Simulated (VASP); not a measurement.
# Sc (Fd-3m) in VASP: notebook, part 2 of 2

VASP 6.6.1. Earlier steps stand in the parts before.

## (3) Single point, PBE, collinear spin (34.13 Å³/atom)

File INCAR:

```
SYSTEM = Sc
ALGO = Normal
EDIFF = 1E-6
ENCUT = 520
GGA = PE
ISIF = 2
ISMEAR = -1
ISPIN = 2
LASPH = .TRUE.
LCHARG = .FALSE.
LMAXMIX = 4
LORBIT = 11
LREAL = .FALSE.
LWAVE = .FALSE.
MAGMOM = 1 1
NBANDS = 22
NELM = 150
PREC = Accurate
SIGMA = 0.05
```

File KPOINTS:

```
k-points
0
G
  14 14 14
  0 0 0
```

File POSCAR:

```
Sc
1.0
    0.0000000000      3.2436802261      3.2436802261
    3.2436802261      0.0000000000      3.2436802261
    3.2436802261      3.2436802261      0.0000000000
Sc
2
Direct
    0.1250000000      0.1250000000      0.1250000000
    0.8750000000      0.8750000000      0.8750000000
```

Potentials or basis: VASP PAW PBE potentials, release 64 (Sc_sv).

The run is started by

```bash
cat potpaw_PBE.64/Sc_sv/POTCAR > POTCAR
mpirun -np 1 vasp_std > vasp.out
```

OUTCAR:

```text
SYSTEM = Sc
   EDIFF = 1E-6
   ENCUT = 520
   GGA = PE
   ISIF = 2
   ISMEAR = -1
   ISPIN = 2
   LASPH = .TRUE.
   LORBIT = 11
   LREAL = .FALSE.
   NELM = 150
   PREC = Accurate

 ion  position               nearest neighbor table
   1  0.125  0.125  0.125-   2 2.81   2 2.81   2 2.81   2 2.81
   2  0.875  0.875  0.875-   1 2.81   1 2.81   1 2.81   1 2.81

  LATTYP: Found a face centered cubic cell.
 ALAT       =     6.4873604522

  Lattice vectors:

 A1 = (   0.0000000000,   3.2436802261,   3.2436802261)
 A2 = (   3.2436802261,   0.0000000000,   3.2436802261)
 A3 = (   3.2436802261,   3.2436802261,   0.0000000000)

Analysis of symmetry for initial positions (statically):
=====================================================================
 Subroutine PRICEL returns:
 Original cell was already a primitive cell.

 Routine SETGRP: Setting up the symmetry group for a
 face centered cubic supercell.

 Subroutine GETGRP returns: Found 48 space group operations
 (whereof 12 operations were pure point group operations)
 out of a pool of 48 trial point group operations.

The static configuration has the point symmetry D_3d.
 The point group associated with its full space group is O_h .

Analysis of symmetry for dynamics (positions and initial velocities):
=====================================================================
 Subroutine PRICEL returns:
 Original cell was already a primitive cell.

 Routine SETGRP: Setting up the symmetry group for a
 face centered cubic supercell.

 Subroutine GETGRP returns: Found 48 space group operations
 (whereof 12 operations were pure point group operations)
 out of a pool of 48 trial point group operations.

The dynamic configuration has the point symmetry D_3d.
 The point group associated with its full space group is O_h .

Analysis of structural, dynamic, and magnetic symmetry:
=====================================================================
 Subroutine PRICEL returns:
 Original cell was already a primitive cell.

 Routine SETGRP: Setting up the symmetry group for a
 face centered cubic supercell.

 Subroutine GETGRP returns: Found 48 space group operations
[... 148 lines left out ...]
  free energy    TOTEN  =        -8.54030869 eV

  energy without entropy =       -8.49545156  energy(sigma->0) =       -8.51788013

 E-fermi :   1.8009     XC(G=0):  -8.4429

 val. band max:        1.8004769889   @ k =   0.4286   0.2857   0.1429
 cond. band min:       1.8012735772   @ k =   0.2143   0.0714   0.0000
 fundamental gap:      0.0007965883
 Fermi energy:         1.8008790564

 spin component 1

 k-point     1 :       0.0000    0.0000    0.0000
  band No.  band energies     occupation
      1     -48.1516      1.00000
      2     -47.9311      1.00000
      3     -26.9211      1.00000
      4     -26.9211      1.00000
      5     -26.9211      1.00000
      6     -26.5220      1.00000
[... 589 lines left out ...]
     21       8.1441      0.00000
     22       8.8571      0.00000

 [... further k-points ...]

 spin component 2

 k-point     1 :       0.0000    0.0000    0.0000
  band No.  band energies     occupation
      1     -48.1501      1.00000
      2     -47.9296      1.00000
      3     -26.9195      1.00000
      4     -26.9195      1.00000
      5     -26.9195      1.00000
      6     -26.5205      1.00000
[... 589 lines left out ...]
     21       8.1456      0.00000
     22       8.8585      0.00000

 [... further k-points ...]

------------------------ aborting loop because EDIFF is reached ----------------------------------------

  FORCE on cell =-STRESS in cart. coord.  units (eV):
  Direction    XX          YY          ZZ          XY          YZ          ZX
  --------------------------------------------------------------------------------------
  -------------------------------------------------------------------------------------
  Total        0.0189548      0.0189548      0.0189548      0.0000000      0.0000000      0.0000000
  in kB        0.4449229      0.4449229      0.4449229      0.0000000      0.0000000      0.0000000
  external PRESSURE =       0.4449229 kB  Pullay stress =       0.0000000 kB

 VOLUME and BASIS-vectors are now :
 -----------------------------------------------------------------------------
  energy-cutoff  :      520.00
  volume of cell :       68.26
      direct lattice vectors                 reciprocal lattice vectors
     0.000000000  3.243680226  3.243680226    -0.154145898  0.154145898  0.154145898
     3.243680226  0.000000000  3.243680226     0.154145898 -0.154145898  0.154145898
     3.243680226  3.243680226  0.000000000     0.154145898  0.154145898 -0.154145898

 POSITION                                       TOTAL-FORCE (eV/Angst)
 -----------------------------------------------------------------------------------
      0.81092      0.81092      0.81092        -0.000000     -0.000000     -0.000000
      5.67644      5.67644      5.67644         0.000000      0.000000      0.000000
 -----------------------------------------------------------------------------------
    total drift:                                0.000000      0.000000      0.000000

  FREE ENERGIE OF THE ION-ELECTRON SYSTEM (eV)
  ---------------------------------------------------
  free  energy   TOTEN  =        -8.5403086880 eV

  energy  without entropy=       -8.4954515633  energy(sigma->0) =       -8.51788013

 total charge

# of ion       s       p       d       tot
------------------------------------------
    1        2.314   6.011   1.155   9.479
    2        2.314   6.011   1.155   9.479
--------------------------------------------------
tot          4.627  12.022   2.310  18.959

 magnetization (x)

# of ion       s       p       d       tot
------------------------------------------
    1        0.000   0.000   0.002   0.002
    2        0.000   0.000   0.002   0.002
--------------------------------------------------
tot          0.000   0.000   0.003   0.004
```

OSZICAR:

```text
N       E                     dE             d eps       ncg     rms          rms(c)
DAV:   1     0.333262392722E+03    0.33326E+03   -0.10400E+04  9176   0.985E+02
DAV:   2     0.714683984897E+01   -0.32612E+03   -0.31813E+03 10152   0.404E+02
DAV:   3    -0.897798894515E+01   -0.16125E+02   -0.15130E+02 14228   0.114E+02
[... 12 lines left out ...]
DAV:  16    -0.854023175268E+01   -0.47276E-04   -0.70650E-05 10474   0.337E-02    0.150E-02
DAV:  17    -0.854030269058E+01   -0.70938E-04   -0.52903E-04 10160   0.840E-02    0.390E-03
DAV:  18    -0.854030672514E+01   -0.40346E-05   -0.17697E-05 12568   0.309E-02    0.428E-03
DAV:  19    -0.854030804795E+01   -0.13228E-05   -0.39831E-06  8714   0.917E-03    0.174E-03
DAV:  20    -0.854030868800E+01   -0.64006E-06   -0.44340E-06  8560   0.937E-03
   1 F= -.85403087E+01 E0= -.85178801E+01  d E =-.448571E-01  mag=    -0.0030
```

stdout:

```text
POSCAR found type information on POSCAR Sc
 POSCAR found :  1 types and       2 ions
 scaLAPACK will be used
 LDA part: xc-table for (Slater+PW92), standard interpolation
 POSCAR, INCAR and KPOINTS ok, starting setup
 FFT: planning ... GRIDC
 FFT: planning ... GRID_SOFT
 FFT: planning ... GRID
 WAVECAR not read
 entering main loop
```

Wall time 5.6 min (1 thread of Intel Xeon Platinum 8259CL at 2.50GHz (Skylake/Cascade Lake), shared host); peak memory 0.38 GiB.

What came out:

```
Free energy                                           : -8.5403 eV
Pressure                                              : 0.0 GPa
Band gap on the k mesh                                : zero (filled and empty bands overlap)
Net moment                                            : 0.01 μB per cell
Valence electrons inside the program's atomic spheres : Sc 9.48
```

Levels at points of the mesh, in eV from the Fermi level:
Spin up:
```
           k point  band 9  band 10  band 11  band 12  band 13  band 14
(0.00, 0.00, 0.00)   -4.07     0.01     0.01     0.22     0.22     0.22
(0.50, 0.00, 0.00)   -1.85    -0.97    -0.03    -0.03     0.34     0.34
(0.50, 0.50, 0.00)   -1.03    -1.03    -0.22    -0.22     0.46     0.46
```
Spin down:
```tsv
k point	band 9	band 10	band 11	band 12	band 13	band 14
(0.00, 0.00, 0.00)	-4.07	0.01	0.01	0.23	0.23	0.23
(0.50, 0.00, 0.00)	-1.85	-0.97	-0.02	-0.02	0.35	0.35
(0.50, 0.50, 0.00)	-1.02	-1.02	-0.22	-0.22	0.46	0.46
```
